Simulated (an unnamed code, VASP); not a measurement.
## Two plane-wave programs on PbO2

```
CELL_PARAMETERS angstrom
-1.84013 1.84013 4.68311
1.84013 -1.84013 4.68311
1.84013 1.84013 -4.68311
ATOMIC_POSITIONS crystal
Pb 0.00000 0.00000 0.00000
Pb 0.75000 0.25000 0.50000
O 0.95612 0.45612 0.50000
O 0.20612 0.20612 0.00000
O 0.54388 0.04388 0.50000
O 0.79388 0.79388 0.00000
```

Alike in both runs: task single point; functional r2SCAN; k mesh 8 × 8 × 8; occupations gaussian, width 0.1 eV; no spin polarisation.

|  | VASP | unnamed code |
| --- | --- | --- |
| version | VASP 6.6.1 | unnamed code |
| potentials or method | VASP PAW PBE potentials, release 64 (Pb_d, O) | scalar-relativistic, plane waves, PAW |
| plane-wave cutoff (eV) | 520 | 500 |
| valence electrons in the cell | 52 | 52 |

|  | VASP | unnamed code | unnamed code less VASP |
| --- | --- | --- | --- |
| gap on the k mesh at the Fermi level (eV) | 2.58 | 2.57 | -0.014 |
| least direct gap on the mesh (eV) | 4.38 | 4.35 | -0.025 |
| rms of the force components (eV/Å) | 1.504 | 1.459 | -0.0451 |

VASP's potentials were made for PBE, not for r2SCAN. Atom by atom the forces differ by 0.045 eV/Å (rms over components). The functional is the same, so the differences come from potentials, cutoffs and numerics.

Spin-orbit coupling is off throughout.

How long it took:

- unnamed code: 18 s of wall time on 1 thread of an AMD EPYC 7R43 (Zen 3), started by `dft run input.yaml --threads 1 --pin off --max-ram 2560MiB --backend cpu --events-out ev --progress --plain --runs-dir out`.

Each time is that of a single run on a shared host, so it is rough. A time includes anything else that the run computed. The unnamed code was a development build.
